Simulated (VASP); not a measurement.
# PdPtSe2: single point with PBE

Crystal: PdPtSe2.

```xyz
4
Lattice="3.4418 0.0000 0.0000 -1.7209 2.9807 0.0000 0.0000 0.0000 7.1642" Properties=species:S:1:pos:R:3 pbc="T T T"
Pd    0.0000    1.9871    0.0000
Pt    1.7209    0.9936    3.5821
Se    0.0000    0.0000    1.8406
Se    0.0000    0.0000    5.3236
```

The cell was generated, and may not be a known phase.

| Item | Value |
| --- | --- |
| Program | VASP 6.6.1 |
| Task | single point |
| Functional | PBE |
| Potentials or basis | VASP PAW PBE potentials, release 64 (Pd, Pt, Se) |
| Cutoff | 500 eV |
| k mesh | 4 × 4 × 3 |
| Occupations | gaussian, width 0.15 eV |
| Spin | no spin polarisation |
| Dipole correction | no |
| Further INCAR settings | ALGO = Normal; EDIFF = 1e-06; NBANDS = 24 |

- Pressure: 0.0 GPa
- Largest force: 0.035 eV/Å
- Band gap on the k mesh: zero (bands 16 and 17 overlap by 1.43 eV)

Forces on the atoms (eV/Å):
```
Pd   0.000  0.000  0.000
Pt   0.000  0.000  0.000
Se   0.000  0.000 -0.035
Se   0.000  0.000  0.035
```

Stress tensor (GPa, compression positive):
```
-0.11  0.00  0.00
 0.00 -0.11  0.00
 0.00  0.00  0.16
```

Levels at points of the mesh, in eV from the Fermi level:
| k point | band 12 | band 13 | band 14 | band 15 | band 16 | band 17 | band 18 | band 19 | band 20 | band 21 |
| --- | --- | --- | --- | --- | --- | --- | --- | --- | --- | --- |
| (0.00, 0.00, 0.00) | -2.44 | -2.44 | -2.35 | 1.17 | 1.17 | 1.18 | 1.18 | 1.57 | 6.26 | 6.93 |
| (0.50, 0.00, 0.00) | -1.90 | -1.75 | -1.47 | -1.06 | -0.80 | 0.91 | 2.06 | 2.26 | 3.77 | 5.48 |

It took 32 s on 1 thread of Intel Xeon 8259CL (shared host), peak memory 0.2 GiB.

Caveat: the k points lie up to 0.53 Å⁻¹ apart, too coarse for converged energies and pressures of a metal; spin-orbit coupling is left out, which moves the levels of the heavy elements.
